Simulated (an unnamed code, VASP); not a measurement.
**SiO2: VASP beside the unnamed code**

POSCAR

```
SiO2
1.0
   -2.4016287954      2.4016287954      3.6585047410
    2.4016287954     -2.4016287954      3.6585047410
    2.4016287954      2.4016287954     -3.6585047410
Si O
2 4
Direct
    0.0000000000      0.0000000000      0.0000000000
    0.7500000000      0.2500000000      0.5000000000
    1.0000759676      0.6250000000      0.8750759676
    0.3750000000      0.2500759676      0.3750759676
    0.7499240324      0.1250000000      0.1249240324
    0.8750000000     -0.0000759676      0.6249240324
```

The input INCAR.step1:

```
SYSTEM = SiO2
  PREC = Accurate
  ENCUT = 520
  EDIFF = 1E-5
  ISMEAR = 0
  SIGMA = 0.05
  LREAL = .False.
  LASPH = .True.
  NELM = 80
  ALGO = Normal
  ISIF = 2
  LWAVE = .True.
  LCHARG = .False.
  NBANDS = 25
  GGA = PE
```

The input INCAR.step2:

```
SYSTEM = SiO2
  PREC = Accurate
  ENCUT = 520
  EDIFF = 1E-7
  ISMEAR = 0
  SIGMA = 0.05
  LREAL = .False.
  LASPH = .True.
  NELM = 80
  ALGO = Normal
  ISIF = 2
  LWAVE = .False.
  LCHARG = .False.
  GGA = PE
  LHFCALC = .True.
  AEXX = 0.35
  HFSCREEN = 0.3
  PRECFOCK = Fast
  NBANDS = 25
  ISTART = 1
```

KPOINTS

```
Automatic mesh
0
Gamma
  4 4 4
  0 0 0
```

Input for the unnamed code:

```yaml
crystal:
  lattice:
    - [-2.4016287954, 2.4016287954, 3.658504741]
    - [2.4016287954, -2.4016287954, 3.658504741]
    - [2.4016287954, 2.4016287954, -3.658504741]
  atoms:
    - { symbol: Si, position: [0.0, 0.0, 0.0] }
    - { symbol: Si, position: [0.75, 0.25, 0.5] }
    - { symbol: O, position: [1.0000759676, 0.625, 0.8750759676] }
    - { symbol: O, position: [0.375, 0.2500759676, 0.3750759676] }
    - { symbol: O, position: [0.7499240324, 0.125, 0.1249240324] }
    - { symbol: O, position: [0.875, -7.59676e-05, 0.6249240324] }
basis:
  ecutwfc: 420
  ecutrho_ratio: 4
kpoints:
  mp_grid: { grid: [4, 4, 4] }
hamiltonian:
  xc: { preset: hse06, exx: { coeff: 0.35, omega: 0.3 } }
scf:
  occupations: { method: gaussian, width: 0.05 }
  n_extra_bands: 15
output:
  forces: true
  stress: true
  eigenvalues: true
  populations: true
  dos: { projected: true, de: 0.02 }
```

Alike in both runs: task single point; functional PBE-based screened hybrid with a share of 0.35 of exact exchange and HFSCREEN = 0.3; k mesh 4 × 4 × 4; occupations gaussian, width 0.05 eV; no spin polarisation.

|  | VASP | unnamed code |
| --- | --- | --- |
| version | VASP 6.6.1 | unnamed code |
| potentials or method | VASP PAW PBE potentials, release 64 (Si, O) | scalar-relativistic, plane waves, PAW |
| plane-wave cutoff (eV) | 520 | 420 |
| valence electrons in the cell | 32 | 32 |

```tsv
	VASP	unnamed code	unnamed code less VASP
gap on the k mesh at the Fermi level (eV)	8.26	8.26	+0.001
least direct gap on the mesh (eV)	8.26	8.26	+0.001
pressure (GPa)	-3.8	-3.7	+0.06
traceless stress, the component that is largest in VASP (GPa)	0.31	0.25	-0.057
rms of the force components (eV/Å)	0.268	0.259	-0.0091
```

VASP's potentials were made for PBE, not for PBE-based screened hybrid. Atom by atom the forces differ by 0.009 eV/Å (rms over components). The unnamed code's warnings: stress exchange threshold loose, stress scf threshold loose.

The k mesh is coarse, so the values compare programs but aren't converged.

Time and hardware:

|  | VASP | unnamed code |
| --- | --- | --- |
| wall time | not given | 13 s |
| run on | 1 core | 4 threads |
| processor | Intel Xeon Platinum 8559C (Emerald Rapids) | Arm Neoverse V2 |
| launch command | `mpirun -np 1 vasp_std > vasp.out` | `dft run input.yaml --threads 4 --pin off --max-ram 8192MiB --backend cpu --events-out ev --progress --plain --runs-dir out` |

Each run was timed once on a shared host, so it is rough. A time includes anything else that the run computed. The unnamed code was a development build. These times show the scale of the cost.
